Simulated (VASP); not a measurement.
# WS2 in VASP: further runs

The runs below take WS2 through relaxation of the atoms, single point, with PBE+D3(BJ).

Everything below comes from runs of VASP 6.6.1. Logs are shortened: lines on timing, memory, paths and dates and some standing lists are left out, and cuts for length are marked.

## 1. The cell of the first run

The cell holds a slab with vacuum, 3 atoms: a = 3.097 Å, b = 3.097 Å, c = 32.291 Å, α = 90.00°, β = 90.00°, γ = 120.00°.

## 2. Relaxation of the atoms, PBE+D3(BJ) (biaxial strain -0.020)

File INCAR:

```
PREC = Accurate
ENCUT = 520
EDIFF = 1E-7
ISMEAR = 0
SIGMA = 0.02
LREAL = False
LASPH = True
NELM = 60
ALGO = Normal
ISIF = 2
LWAVE = False
LCHARG = False
LDIPOL = True
IDIPOL = 3
DIPOL = 0.5 0.5 0.500
GGA = PE
IVDW = 12
IBRION = 2
NSW = 60
EDIFFG = -0.01
```

File KPOINTS:

```
regular mesh
0
Gamma
  12 12 1
```

File POSCAR:

```
WS2
1.0
    3.0965449766      0.0000000000      0.0000000000
   -1.5482724883      2.6816866136      0.0000000000
    0.0000000000      0.0000000000     32.2905332550
S W
2 1
Direct
    0.3333333333      0.6666666667      0.4512023243
    0.3333333333      0.6666666667      0.5488105803
    0.6666666667      0.3333333333      0.5000058761
```

Potentials or basis: VASP PAW PBE potentials, release 64 (S, W_sv).

Started as:

```bash
$ cat potpaw_PBE.64/S/POTCAR potpaw_PBE.64/W_sv/POTCAR > POTCAR
$ mpirun -np 1 vasp_std > vasp.out
```

OUTCAR:

```text
PREC = Accurate
   ENCUT = 520
   EDIFF = 1E-7
   ISMEAR = 0
   LREAL = False
   LASPH = True
   NELM = 60
   ISIF = 2
   GGA = PE
   IVDW = 12
   IBRION = 2
   NSW = 60
   EDIFFG = -0.01
 IVDW          = 12

 ion  position               nearest neighbor table
   1  0.333  0.667  0.451-   3 2.38   3 2.38   3 2.38
   2  0.333  0.667  0.549-   3 2.38   3 2.38   3 2.38
   3  0.667  0.333  0.500-   1 2.38   1 2.38   1 2.38   2 2.38   2 2.38   2 2.38

  LATTYP: Found a hexagonal cell.
 ALAT       =     3.0965449766
 C/A-ratio  =    10.4279232173

  Lattice vectors:

 A1 = (   3.0965449766,   0.0000000000,   0.0000000000)
 A2 = (  -1.5482724883,   2.6816866136,   0.0000000000)
 A3 = (   0.0000000000,   0.0000000000,  32.2905332550)

Analysis of symmetry for initial positions (statically):
=====================================================================
 Subroutine PRICEL returns:
 Original cell was already a primitive cell.

 Routine SETGRP: Setting up the symmetry group for a
 hexagonal supercell.

 Subroutine GETGRP returns: Found 12 space group operations
 (whereof  6 operations were pure point group operations)
 out of a pool of 24 trial point group operations.

The static configuration has the point symmetry C_3v.
 The point group associated with its full space group is D_3h.

Analysis of symmetry for dynamics (positions and initial velocities):
=====================================================================
 Subroutine PRICEL returns:
 Original cell was already a primitive cell.

 Routine SETGRP: Setting up the symmetry group for a
 hexagonal supercell.

 Subroutine GETGRP returns: Found 12 space group operations
 (whereof  6 operations were pure point group operations)
 out of a pool of 24 trial point group operations.

The dynamic configuration has the point symmetry C_3v.
 The point group associated with its full space group is D_3h.

 Subroutine INISYM returns: Found 12 space group operations
 (whereof  6 operations are pure point group operations),
 and found     1 'primitive' translations

----------------------------------------------------------------------------------------

[... 153 lines left out ...]

 VOLUME and BASIS-vectors are now :
 -----------------------------------------------------------------------------
  energy-cutoff  :      520.00
  volume of cell :      268.14
      direct lattice vectors                 reciprocal lattice vectors
     3.096544977  0.000000000  0.000000000     0.322940570  0.186449825  0.000000000
    -1.548272488  2.681686614  0.000000000     0.000000000  0.372899650  0.000000000
     0.000000000  0.000000000 32.290533255     0.000000000  0.000000000  0.030968829

 POSITION                                       TOTAL-FORCE (eV/Angst)
 -----------------------------------------------------------------------------------
     -0.00000      1.78779     14.56956        -0.000000      0.000000     -0.488100
     -0.00000      1.78779     17.72139         0.000000      0.000000      0.488100
      1.54827      0.89390     16.14546         0.000000     -0.000000     -0.000000
 -----------------------------------------------------------------------------------
    total drift:                                0.000000     -0.000000     -0.038037

  FREE ENERGIE OF THE ION-ELECTRON SYSTEM (eV)
  ---------------------------------------------------
  free  energy   TOTEN  =       -24.5426206095 eV

  energy  without entropy=      -24.5426206095  energy(sigma->0) =      -24.54262061

--------------------------------------- Ionic step        2  -------------------------------------------

 number of electron      25.9999998 magnetization

 dipolmoment           0.000000      0.000000     -0.000254 electrons x Angstroem

 Free energy of the ion-electron system (eV)
  ---------------------------------------------------
  ext. energy  EPLUGINS =         0.00000000
  ---------------------------------------------------
  free energy    TOTEN  =       -23.58889318 eV

  energy without entropy =      -23.58889318  energy(sigma->0) =      -23.58889318

 E-fermi :  -2.9814     XC(G=0):  -2.4956

 val. band max:       -3.1076559436   @ k =   0.3333   0.3333   0.0000
 cond. band min:      -1.2358201499   @ k =   0.1667   0.1667   0.0000
 fundamental gap:      1.8718357936
 Fermi energy:        -2.9813868323

 k-point     1 :       0.0000    0.0000    0.0000
  band No.  band energies     occupation
      1     -77.0463      2.00000
      2     -41.3473      2.00000
      3     -41.0964      2.00000
      4     -41.0964      2.00000
      5     -18.1304      2.00000
      6     -16.5317      2.00000
[... 357 lines left out ...]
      4     -41.2548      2.00000
      5     -15.3968      2.00000
      6     -15.3459      2.00000
[... 9 lines left out ...]
     16       1.0297      0.00000
     17       2.8368      0.00000

------------------------ aborting loop because EDIFF is reached ----------------------------------------

 vacuum level on the upper side and lower side of the slab       (xc-potential included)        -0.120        -0.114

 Edisp (eV)   -0.96500

 E8    (eV) :    -0.4343

  FORCE on cell =-STRESS in cart. coord.  units (eV):
  Direction    XX          YY          ZZ          XY          YZ          ZX
  --------------------------------------------------------------------------------------
  -------------------------------------------------------------------------------------
  Total       2.03084     2.03084    -0.03438     0.00000    -0.00000     0.00000
  in kB      12.13459    12.13459    -0.20540     0.00000    -0.00000     0.00000
  external pressure =        8.02 kB  Pullay stress =        0.00 kB

 VOLUME and BASIS-vectors are now :
 -----------------------------------------------------------------------------
  energy-cutoff  :      520.00
  volume of cell :      268.14
      direct lattice vectors                 reciprocal lattice vectors
     3.096544977  0.000000000  0.000000000     0.322940570  0.186449825  0.000000000
    -1.548272488  2.681686614  0.000000000     0.000000000  0.372899650  0.000000000
     0.000000000  0.000000000 32.290533255     0.000000000  0.000000000  0.030968829

 POSITION                                       TOTAL-FORCE (eV/Angst)
 -----------------------------------------------------------------------------------
     -0.00000      1.78779     14.54602        -0.000000     -0.000000      0.002602
     -0.00000      1.78779     17.74493        -0.000000      0.000000     -0.002602
      1.54827      0.89390     16.14546         0.000000     -0.000000     -0.000000
 -----------------------------------------------------------------------------------
    total drift:                                0.000000     -0.000000     -0.037898

  FREE ENERGIE OF THE ION-ELECTRON SYSTEM (eV)
  ---------------------------------------------------
  free  energy   TOTEN  =       -24.5538946284 eV

  energy  without entropy=      -24.5538946284  energy(sigma->0) =      -24.55389463

 reached required accuracy - stopping structural energy minimisation

 vacuum level on the upper side and lower side of the slab         2.340         2.346
```

Run time: 2.3 min. Hardware: 1 thread of Intel Xeon Platinum 8375C at 2.90GHz (Ice Lake), shared host; peak memory 0.44 GiB.

Results:

```
Free energy                : -24.5539 eV
Energy gained by relaxing  : 3.8 meV/atom
Ionic steps                : 2
Band gap on the k mesh     : 1.87 eV (least direct gap 2.23 eV)
Dispersion energy per atom : -0.322 eV
```

Forces on the atoms (eV/Å):
```
S    0.000  0.000  0.003
S    0.000  0.000 -0.003
W    0.000  0.000  0.000
```

Step by step:
```tsv
step	energy change (eV)	largest force (eV/Å)	pressure (GPa)
1	0.0000	0.4881	1.34
2	-0.0113	0.0026	0.80
```

Final structure:
```
S W
1.0
     3.09654    0.00000    0.00000
    -1.54827    2.68169    0.00000
     0.00000    0.00000   32.29053
S W
2 1
Direct
  0.33333 0.66667 0.45047
  0.33333 0.66667 0.54954
  0.66667 0.33333 0.50001
```

Caveat: the cell differs from its parent crystal (biaxial strain -0.020); spin-orbit coupling is left out, which moves the levels of the heavy elements.

[end of part 1 of 2]
